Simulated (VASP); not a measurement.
# Si16O31 (a cell with a defect) in VASP: further runs, part 2 of 3

VASP 6.6.1. The steps go on from the part before.

**3. Single point, PBE**

INCAR reads:

```
ALGO = Normal
EDIFF = 1E-6
ENCUT = 520
GGA = PE
GGA_COMPAT = F
ISIF = 2
ISMEAR = -1
LASPH = T
LCHARG = F
LREAL = Auto
LWAVE = F
NBANDS = 154
NELM = 120
PREC = Accurate
SIGMA = 0.01
```

KPOINTS reads:

```
k-points
0
Gamma
  1 1 1
```

POSCAR reads:

```
Si16O31
1.0
   -5.0813926900      5.0813926900      7.0944098900
    5.0813926900     -5.0813926900      7.0944098900
    5.0813926900      5.0813926900     -7.0944098900
Si O
16 31
Direct
    0.1138432081      0.0966228307      0.7070440565
    0.1527888073      0.6173574097      0.2396310567
    0.6127016744      0.1395189966      0.2444965536
    0.5916746683      0.6286148364      0.7382323565
    0.4871824142      0.2414450591     -0.0274901013
    0.4556689615      0.7446559754      0.4669014274
    0.9893780043      0.2782032889      0.5175128474
    0.9813057761      0.7732858366      0.0082861142
    0.0349435139      0.2336572449      0.0001750504
    0.0125169621      0.7180156745      0.4838945049
    0.5043632181      0.2548323164      0.5109751713
    0.5159446041      0.7655675082      0.0361617397
    0.1355482402      0.1431118163      0.2881819197
    0.1376383808      0.6563364349      0.7928358908
    0.6479962474      0.1281366024      0.7600782375
    0.6321565419      0.6165992912      0.2596417125
    0.0985472619      0.1305177294      0.8730945964
    0.0646443877      0.6237294011      0.3419103002
    0.5636660938      0.2502551655      0.3854870347
    0.5505092310      0.7408404175      0.8861152394
    0.0340012130      0.4670232473      0.6736027323
    0.0055543933      0.9607665361      0.1505455387
    0.5231363250      0.4270357026      0.1294056650
    0.5265769137      0.9410208720      0.6277242667
    0.3026854848      0.1680696341      0.7897710814
    0.4980241555      0.6505953200      0.5683266727
    0.8042347429      0.2143244205      0.3402271986
    0.7879098130      0.6755203492      0.8479472583
    0.3181644745      0.1348879484      0.3819374172
    0.3248770569      0.6835565786      0.9360521397
    0.8388956590      0.1493061678      0.8737510110
    0.8215663373      0.6364581283      0.3897113687
    0.1151576145      0.2228352795      0.1769391887
    0.1256122779      0.7089724275      0.6603425881
    0.6210527215      0.1949185626      0.6347763688
    0.6186978906      0.6809150857      0.1352438282
    0.0992137201      0.4236301942      0.0798604880
    0.0462140034      0.9040644522      0.5485258019
    0.5154195284      0.4379700920      0.6453699212
    0.5717002827      0.9574976654      0.1924246087
    0.1090630243      0.2576824178      0.4500135375
    0.0680342686      0.7685766626      0.9071774770
    0.6103764266      0.2390142598      0.9126318871
    0.5607206477      0.7176973958      0.3781031338
    0.5094039351      0.1340002582      0.0558666723
    1.0052040572      0.1780222674      0.6074737160
    1.0685581536      0.6991087498      0.1273466822
```

Potentials or basis: VASP PAW PBE potentials, release 64 (Si, O).

Run with:

```bash
cat potpaw_PBE.64/Si/POTCAR potpaw_PBE.64/O/POTCAR > POTCAR
mpirun -np 1 vasp_gam > vasp.out
```

OUTCAR:

```text
EDIFF = 1E-6
   ENCUT = 520
   GGA = PE
   ISIF = 2
   ISMEAR = -1
   LASPH = T
   LREAL = Auto
   NELM = 120
   PREC = Accurate

 ion  position               nearest neighbor table
   1  0.114  0.097  0.707-  38 1.62  46 1.62  17 1.63  25 1.63   5 3.09   9 3.10   7 3.12  10 3.14

   2  0.153  0.617  0.240-  47 1.64  18 1.65  37 1.65   6 2.52
   3  0.613  0.140  0.244-  40 1.62  27 1.63  45 1.63  19 1.63   5 3.10  11 3.10  12 3.11   7 3.12

   4  0.592  0.629  0.738-  20 1.63  39 1.63  26 1.63  28 1.63  11 3.11  12 3.12
   5  0.487  0.241  0.973-  23 1.62  43 1.63  25 1.63  45 1.63   1 3.09   3 3.10  15 3.10  16 3.12

   6  0.456  0.745  0.467-  26 1.63  44 1.65  24 1.65   2 2.52
   7  0.989  0.278  0.518-  21 1.62  27 1.63  46 1.63  41 1.63  13 3.12   3 3.12   1 3.12  14 3.13

   8  0.981  0.773  0.008-  47 1.63  42 1.63  28 1.63  22 1.63  13 3.07  14 3.09
   9  0.035  0.234  0.000-  33 1.62  17 1.63  31 1.63  37 1.64   1 3.10
  10  0.013  0.718  0.484-  38 1.62  34 1.63  18 1.63  32 1.64  14 3.12   1 3.14
  11  0.504  0.255  0.511-  35 1.62  39 1.63  19 1.63  29 1.63  13 3.05   3 3.10   4 3.11  15 3.11

  12  0.516  0.766  0.036-  20 1.62  30 1.62  40 1.62  36 1.63  16 3.08   3 3.11   4 3.12  14 3.13

  13  0.136  0.143  0.288-  33 1.62  41 1.63  22 1.63  29 1.63  11 3.05   8 3.07   7 3.12
  14  0.138  0.656  0.793-  34 1.62  21 1.62  30 1.62  42 1.63   8 3.09  10 3.12  12 3.13   7 3.13

  15  0.648  0.128  0.760-  35 1.62  31 1.63  43 1.63  24 1.64   5 3.10  11 3.11
  16  0.632  0.617  0.260-  23 1.62  36 1.63  44 1.63  32 1.64  12 3.08   5 3.12
  17  0.099  0.131  0.873-   1 1.63   9 1.63
  18  0.065  0.624  0.342-  10 1.63   2 1.65
  19  0.564  0.250  0.385-  11 1.63   3 1.63
  20  0.551  0.741  0.886-  12 1.62   4 1.63
  21  0.034  0.467  0.674-  14 1.62   7 1.62
  22  0.006  0.961  0.151-  13 1.63   8 1.63
[... 23 lines left out ...]
  46  0.005  0.178  0.607-   1 1.62   7 1.63
  47  0.069  0.699  0.127-   8 1.63   2 1.64

  LATTYP: Found a body centered tetragonal cell.
 ALAT       =    10.1627853800
 C/A-ratio  =     1.3961546219

  Lattice vectors:

 A1 = (  -5.0813926900,   5.0813926900,   7.0944098900)
 A2 = (   5.0813926900,  -5.0813926900,   7.0944098900)
 A3 = (   5.0813926900,   5.0813926900,  -7.0944098900)

Analysis of symmetry for initial positions (statically):
=====================================================================
 Subroutine PRICEL returns:
 Original cell was already a primitive cell.

 Routine SETGRP: Setting up the symmetry group for a
 body centered tetragonal supercell.

 Subroutine GETGRP returns: Found  1 space group operations
 (whereof  1 operations were pure point group operations)
 out of a pool of 16 trial point group operations.

The static configuration has the point symmetry C_1 .

Analysis of symmetry for dynamics (positions and initial velocities):
=====================================================================
 Subroutine PRICEL returns:
 Original cell was already a primitive cell.

 Routine SETGRP: Setting up the symmetry group for a
 body centered tetragonal supercell.

 Subroutine GETGRP returns: Found  1 space group operations
 (whereof  1 operations were pure point group operations)
 out of a pool of 16 trial point group operations.

The dynamic configuration has the point symmetry C_1 .

[... 139 lines left out ...]
 ===========================================

 Found      1 irreducible k-points:

 Following reciprocal coordinates:
            Coordinates               Weight
  0.000000  0.000000  0.000000      1.000000
   k-points           NKPTS =      1   k-points in BZ     NKDIM =      1   number of bands    NBANDS=    154
   number of dos      NEDOS =    301   number of ions     NIONS =     47
   total plane-waves  NPLWV = 512000
   dimension x,y,z NGX =    80 NGY =   80 NGZ =   80
   dimension x,y,z NGXF=   160 NGYF=  160 NGZF=  160
   ions per type =              16  31
   NGX,Y,Z   is equivalent  to a cutoff of  13.17, 13.17, 13.17 a.u.
   NGXF,Y,Z  is equivalent  to a cutoff of  26.34, 26.34, 26.34 a.u.
 SYSTEM =  unknown system
   PREC   = accura    normal or accurate (medium, high low for compatibility)
   ISTART =      0    job   : 0-new  1-cont  2-samecut
   ICHARG =      2    charge: 1-file 2-atom 10-const
   ISPIN  =      1    spin polarized calculation?
   LNONCOLLINEAR =      F non collinear calculations
   LSORBIT =      F    spin-orbit coupling
   LASPH  =      T    aspherical Exc in radial PAW
   ENCUT  =  520.0 eV  38.22 Ry    6.18 a.u.  18.78 18.78 18.78*2*pi/ulx,y,z
   NELM   =    120;   NELMIN=  2; NELMDL= -5     # of ELM steps
   EDIFF  = 0.1E-05   stopping-criterion for ELM
   LREAL  =      T    real-space projection
   EDIFFG = 0.1E-04   stopping-criterion for IOM
   NSW    =      0    number of steps for IOM
   IBRION =     -1    ionic relax: 0-MD 1-quasi-New 2-CG
   NFREE  =      0    steps in history (QN), initial steepest desc. (CG)
   ISIF   =      2    stress and relaxation
   ISYM   =      2    0-nonsym 1-usesym 2-fastsym
   POTIM  = 0.5000    time-step for ionic-motion
   TEBEG  =    0.0;   TEEND  =   0.0 temperature during run
   PSTRESS=    0.0 pullay stress
   NELECT =     250.0000    total number of electrons
   NUPDOWN=      -1.0000    fix difference up-down
   EMIN   =  10.00;   EMAX   =-10.00  energy-range for DOS
   EFERMI =   0.00;   METHOD = LEGACY
   ISMEAR =    -1;   SIGMA  =   0.01  broadening in eV -4-tet -1-fermi 0-gaus
   EFERMI_NEDOS =   21; number of points for ismear=-14 and -15
   IALGO  =     38    algorithm
   IMIX   =      4    mixing-type and parameters
     AMIX     =   0.40;   BMIX     =  1.00
     AMIX_MAG =   1.60;   BMIX_MAG =  1.00
  volume/ion in A,a.u.               =      15.59       105.21
  Fermi-wavevector in a.u.,A,eV,Ry     =   1.143951  2.161755 17.804921  1.308625
  Thomas-Fermi vector in A             =   2.280645
   LORBIT       =      0    0 simple, 1 ext, 2 COOP (PROOUT), +10 PAW based schemes
   GGA     = PE    functional components
   LHFCALC =     F    Hartree Fock is set to
   AEXX    =    0.0000 exact exchange contribution
   IVDW    =     0    specifies the selected vdW correction
   LEPSILON=     F    determine dielectric tensor
   LRPA    =     F    only Hartree local field effects (RPA)
 non-spin polarized calculation
  energy-cutoff  :      520.00
  volume of cell :      732.73
 maximum number of plane-waves:      9870
 NGX is ok and might be reduce to    80
   NGX = 37   NGY = 37   NGZ = 37

 number of electron     250.0000001 magnetization

 Free energy of the ion-electron system (eV)
  ---------------------------------------------------
  ext. energy  EPLUGINS =         0.00000000
  ---------------------------------------------------
  free energy    TOTEN  =      -369.58297292 eV

  energy without entropy =     -369.58297292  energy(sigma->0) =     -369.58297292

 E-fermi :   0.0349     XC(G=0):  -8.0385

 val. band max:       -0.2622531163   @ k =   0.0000   0.0000   0.0000
 cond. band min:       5.3383526392   @ k =   0.0000   0.0000   0.0000
 fundamental gap:      5.6006057555
 Fermi energy:         0.0349043437

 k-point     1 :       0.0000    0.0000    0.0000
  band No.  band energies     occupation
      1     -19.6134      2.00000
      2     -19.2221      2.00000
      3     -19.2116      2.00000
      4     -19.2064      2.00000
      5     -19.0770      2.00000
      6     -18.7715      2.00000
[... 129 lines left out ...]
    136       8.2603      0.00000
    137       8.2936      0.00000
 [bands above 137 left out]

------------------------ aborting loop because EDIFF is reached ----------------------------------------

  FORCE on cell =-STRESS in cart. coord.  units (eV):
  Direction    XX          YY          ZZ          XY          YZ          ZX
  --------------------------------------------------------------------------------------
  -------------------------------------------------------------------------------------
  Total       -1.4086152     -6.5649400     -2.1123848      0.3507000     -5.0598654      0.0211039
  in kB       -3.0800740    -14.3548798     -4.6189348      0.7668397    -11.0638877      0.0461457
  external PRESSURE =      -7.3512962 kB  Pullay stress =       0.0000000 kB

 VOLUME and BASIS-vectors are now :
 -----------------------------------------------------------------------------
  energy-cutoff  :      520.00
  volume of cell :      732.73
      direct lattice vectors                 reciprocal lattice vectors
    -5.081392690  5.081392690  7.094409890     0.000000000  0.098398221  0.070478025
     5.081392690 -5.081392690  7.094409890     0.098398221  0.000000000  0.070478025
     5.081392690  5.081392690 -7.094409890     0.098398221  0.098398221  0.000000000

 POSITION                                       TOTAL-FORCE (eV/Angst)
 -----------------------------------------------------------------------------------
      3.50527      3.68027     -3.52293        -0.005658     -0.011357     -0.002430
      3.57832     -1.14300      3.76369         0.009007      0.039614      0.079659
     -1.16204      3.64681      3.60200         0.003565     -0.017550     -0.011765
      3.93896      3.56354      3.41991         0.003155      0.007251     -0.043644
      3.69302      6.19039     -1.73020        -0.009251     -0.014393      0.000106
      3.84097      0.90405      5.20321        -0.029355     -0.156273     -0.076816
[... 39 lines left out ...]
      3.96497      2.20866     -3.00978         0.013717      0.004179      0.012727
      3.85117     -2.55698      4.54269        -0.006971     -0.005576     -0.008795
 -----------------------------------------------------------------------------------
    total drift:                                0.006547     -0.005524     -0.026022

  FREE ENERGIE OF THE ION-ELECTRON SYSTEM (eV)
  ---------------------------------------------------
  free  energy   TOTEN  =      -369.5829729173 eV

  energy  without entropy=     -369.5829729173  energy(sigma->0) =     -369.58297292
```

Run time: 6.4 min. Hardware: 1 thread of Intel Xeon 8259CL, shared host; peak memory 0.92 GiB.

What came out:

- Free energy: -369.5830 eV
- Pressure: -0.7 GPa
- Largest force: 0.434 eV/Å
- Band gap on the k mesh: 5.60 eV

Forces in eV/Å, atoms in the order of the input:
```
Si  -0.006 -0.011 -0.002
Si   0.009  0.040  0.080
Si   0.004 -0.018 -0.012
Si   0.003  0.007 -0.044
Si  -0.009 -0.014  0.000
Si  -0.029 -0.156 -0.077
Si   0.024 -0.020 -0.017
Si   0.006 -0.043  0.006
Si   0.013 -0.003  0.003
Si  -0.019 -0.003  0.008
Si  -0.006  0.017 -0.010
Si   0.012  0.011 -0.017
Si   0.030 -0.009  0.013
Si   0.003 -0.007  0.000
Si  -0.041  0.018 -0.021
Si   0.021  0.015 -0.016
O    0.017 -0.006  0.018
O    0.030  0.030  0.056
O    0.016 -0.005 -0.015
O    0.003  0.018 -0.017
O   -0.009 -0.022  0.018
O    0.005 -0.023  0.006
O   -0.026  0.007  0.017
O   -0.031 -0.028 -0.017
O    0.007  0.003 -0.008
O   -0.005  0.402  0.164
O    0.001 -0.005 -0.026
O    0.008 -0.042  0.030
O    0.002 -0.016 -0.002
O   -0.029 -0.020 -0.006
O    0.002 -0.007  0.003
O    0.001 -0.014  0.024
O    0.006 -0.020 -0.004
O    0.001 -0.017  0.000
O   -0.033  0.000 -0.021
O    0.005 -0.001 -0.008
O    0.025  0.008 -0.001
O    0.024 -0.015 -0.004
O    0.010  0.051 -0.035
O    0.000 -0.017 -0.010
O   -0.004 -0.008 -0.010
O    0.000 -0.013  0.009
O   -0.031 -0.004 -0.019
O   -0.025 -0.054 -0.036
O    0.006 -0.002 -0.004
O    0.014  0.004  0.013
O   -0.007 -0.006 -0.009
```

Stress tensor (GPa, compression positive):
```
-0.31  0.08  0.00
 0.08 -1.44 -1.11
 0.00 -1.11 -0.46
```

Caveat: the k points lie up to 0.76 Å⁻¹ apart.

**4. Single point, PBE**

Changes to INCAR since step 3:

```diff
@@ -8,4 +8,6 @@
 LASPH = T
-LCHARG = F
+LCHARG = T
+LELF = T
 LREAL = Auto
+LVHAR = T
 LWAVE = F
```

KPOINTS is that of step 3.

POSCAR reads:

```
Si16O31
1.0
   -5.0813926900      5.0813926900      7.0944098900
    5.0813926900     -5.0813926900      7.0944098900
    5.0813926900      5.0813926900     -7.0944098900
Si O
16 31
Direct
    0.1178474417      0.1134249337      0.7177462405
    0.1676285758      0.6271322281      0.2590595886
    0.6007181653      0.1236671582      0.2354107570
    0.6061463967      0.6236521290      0.7460782371
    0.4895147659      0.2372836201     -0.0268352612
    0.4688761872      0.7402412605      0.4752394958
    0.9808656850      0.2821666832      0.5144493172
    0.9930728663      0.7748891778      0.0212687754
    0.0417750483      0.2401762666      0.0114076009
    0.0105767274      0.7391482482      0.4891186633
    0.5037726929      0.2479247238      0.5128493622
    0.5000029827      0.7494749439      0.0133081626
    0.1349764121      0.1434904165      0.2927028259
    0.1257718827      0.6584462232      0.7784191739
    0.6536303004      0.1239566136      0.7641863632
    0.6275750617      0.6130928115      0.2504913668
    0.1104785333      0.1448907527      0.8877442219
    0.0784677013      0.6490160090      0.3635217966
    0.5547805123      0.2369040760      0.3786117542
    0.5496794792      0.7361352518      0.8775621709
    0.0018476794      0.4727401386      0.6323269418
    0.0054171510      0.9605985936      0.1517178551
    0.5285833249      0.4226019468      0.1333069576
    0.5378972065      0.9357560462      0.6367691295
    0.3059802617      0.1661614082      0.7892868638
    0.5404190400      0.6505888368      0.5810651095
    0.7943766234      0.1856218609      0.3339663166
    0.8018222241      0.6658276174      0.8695065053
    0.3167320488      0.1349948644      0.3931918121
    0.3073432152      0.6562119424      0.8958583360
    0.8461065352      0.1517476822      0.8804851884
    0.8200760495      0.6444114129      0.3821653075
    0.1221014932      0.2244142905      0.1845813849
    0.1211601023      0.7409343831      0.6738557142
    0.6210602407      0.1849703466      0.6324518092
    0.6022121009      0.6650978135      0.1127238210
    0.1018984761      0.4320829555      0.0973420143
    0.0297277850      0.9228806620      0.5447277290
    0.5223567639      0.4337580219      0.6499533103
    0.5427171961      0.9382689912      0.1689747383
    0.1006155919      0.2568153876      0.4469437098
    0.0721063823      0.7689254861      0.9129789377
    0.6139533816      0.2340625489      0.9147701789
    0.5533963324      0.7151114468      0.3648777241
    0.5071524561      0.1280766559      0.0532810622
    1.0238976259      0.2175915107      0.6452134680
    1.0974979952      0.7138693093      0.1503837721
```

Run with:

```bash
cat potpaw_PBE.64/Si/POTCAR potpaw_PBE.64/O/POTCAR > POTCAR
mpirun -np 1 vasp_gam > vasp.out
```

Run time: 6.1 min. Hardware: 1 thread of Intel Xeon 8259CL, shared host; peak memory 0.92 GiB.

The run converged. Its results:

- Free energy: -369.6857 eV
- Pressure: -0.5 GPa
- Largest force: 0.037 eV/Å
- Band gap on the k mesh: 5.63 eV

Forces on the atoms (eV/Å):
```
Si  -0.008 -0.015 -0.001
Si  -0.010  0.020  0.023
Si  -0.006 -0.008  0.002
Si  -0.010 -0.003  0.005
Si   0.001 -0.004  0.001
Si   0.001 -0.032 -0.020
Si   0.012 -0.012  0.001
Si  -0.001  0.001 -0.017
Si  -0.003  0.011 -0.005
Si  -0.018 -0.003 -0.001
Si   0.003  0.011  0.005
Si  -0.001  0.010 -0.004
Si   0.019  0.001  0.005
Si   0.015  0.000  0.003
Si  -0.006  0.021  0.006
Si   0.005  0.013 -0.004
O    0.000 -0.008  0.007
O    0.010 -0.003  0.009
O   -0.004  0.002 -0.008
O   -0.001  0.001 -0.003
O   -0.002  0.007  0.008
O    0.000  0.003  0.002
O   -0.009  0.000  0.005
O    0.004 -0.003  0.008
O    0.003  0.001 -0.003
O    0.008  0.000 -0.002
O    0.007  0.003 -0.006
O    0.011 -0.005  0.003
O    0.000 -0.001  0.004
O    0.005 -0.006  0.006
O    0.003 -0.001  0.009
O    0.005 -0.004  0.011
O   -0.003  0.001 -0.014
O   -0.006 -0.005 -0.007
O    0.006 -0.003 -0.007
O    0.006 -0.002 -0.008
O   -0.001  0.007 -0.004
O    0.004  0.008 -0.001
O   -0.008  0.001  0.005
O   -0.008 -0.002  0.005
O   -0.005 -0.002 -0.009
O   -0.006  0.003 -0.007
O   -0.003 -0.004 -0.006
O   -0.006 -0.002 -0.008
O    0.006  0.003  0.008
O   -0.010  0.003  0.007
O    0.000 -0.003  0.000
```

Stress tensor (GPa, compression positive):
```
-0.17  0.32 -0.17
 0.32 -1.22 -1.14
-0.17 -1.14 -0.17
```

Levels at points of the mesh, in eV from the valence-band top:
| k point | band 122 | band 123 | band 124 | band 125 | band 126 | band 127 | band 128 | band 129 |
| --- | --- | --- | --- | --- | --- | --- | --- | --- |
| (0.00, 0.00, 0.00) | -0.19 | -0.14 | -0.12 | 0.00 | 5.63 | 6.60 | 6.66 | 7.05 |

Caveat: the k points lie up to 0.76 Å⁻¹ apart.

(Continued in part 3 of 3.)
